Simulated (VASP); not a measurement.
Si5H2Cl, 32 atoms in the cell. The cell holds a slab with vacuum, 32 atoms: a = 7.679 Å, b = 7.679 Å, c = 20.220 Å, α = 90.00°, β = 90.00°, γ = 90.00°. 

* Program: VASP 6.6.1
* Task: single point
* Functional: PBE
* Dispersion: D3(BJ)
* Potentials or basis: VASP PAW PBE potentials, release 64 (H, Si, Cl)
* Cutoff: 400 eV
* k mesh: 1 × 1 × 1
* Occupations: fermi-dirac, width 0.02 eV
* Spin: no spin polarisation
* Dipole correction: no
* Further INCAR settings: LREAL = Auto; ALGO = Normal; EDIFF = 1e-06; NBANDS = 80; NELMDL = -8

Potentials or basis: VASP PAW PBE potentials, release 64 (H, Si, Cl).

Command:

```sh
$ cat potpaw_PBE.64/H/POTCAR potpaw_PBE.64/Si/POTCAR potpaw_PBE.64/Cl/POTCAR > POTCAR
$ mpirun -np 1 vasp_gam > vasp.out
```

Hardware: 1 thread of Intel Xeon 8481C, on a shared host.

**Question.** How long does it take, and how much memory?

**Answer.** It took 3.2 min on 1 thread of Intel Xeon 8481C (shared host), peak memory 0.79 GiB. Counts: scf iterations 52, k points 1.
